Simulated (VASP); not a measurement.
Wanted: the native input for a VASP 6.6.1 run.

* Task: single point
* Functional: PBE
* Potentials or basis: VASP PAW PBE potentials, release 64 (Al, P)
* Cutoff: 520 eV
* k mesh: 9 × 9 × 9
* Occupations: gaussian, width 0.1 eV
* Spin: no spin polarisation
* Dipole correction: no
* Further INCAR settings: ALGO = Normal; EDIFF = 1e-06; NBANDS = 28

The structure of AlP3 lies in POSCAR:

```
AlP3
1.0
    2.9739957714      1.7170372592      4.6622382804
   -2.9739957714      1.7170372592      4.6622382804
    0.0000000000     -3.4340745183      4.6622382804
Al P
2 6
Direct
    0.3350974671      0.3350974671      0.3350974671
    0.6649025329      0.6649025329      0.6649025329
    0.1234129054      0.4672408841      0.7702053609
    0.7702053609      0.1234129054      0.4672408841
    0.4672408841      0.7702053609      0.1234129054
    0.8765870946      0.5327591159      0.2297946391
    0.2297946391      0.8765870946      0.5327591159
    0.5327591159      0.2297946391      0.8765870946
```

One way to write it, as run:

INCAR

```
SYSTEM = AlP3
  PREC = Accurate
  ENCUT = 520
  EDIFF = 1E-6
  ISMEAR = 0
  SIGMA = 0.1
  LREAL = .False.
  LASPH = .True.
  NELM = 100
  ALGO = Normal
  ISIF = 2
  LWAVE = .False.
  LCHARG = .False.
  GGA = PE
  NBANDS = 28
```

KPOINTS

```
regular mesh
0
Gamma
  9 9 9
  0 0 0
```

Potentials or basis: VASP PAW PBE potentials, release 64 (Al, P).

The run is started by

```bash
$ cat potpaw_PBE.64/Al/POTCAR potpaw_PBE.64/P/POTCAR > POTCAR
$ mpirun -np 1 vasp_std > vasp.out
```

Results of the run:

```json
{
  "Pressure": "-0.2 GPa",
  "Largest force": "0.028 eV/Å",
  "Band gap on the k mesh": "zero (band 18 reaches 8.19 eV, above the bottom of band 19 at 6.85 eV)"
}
```

It took 3.8 min on 1 thread of Intel(R) Xeon(R) 6975P-C (Granite Rapids), on a shared host, peak memory 0.56 GiB.
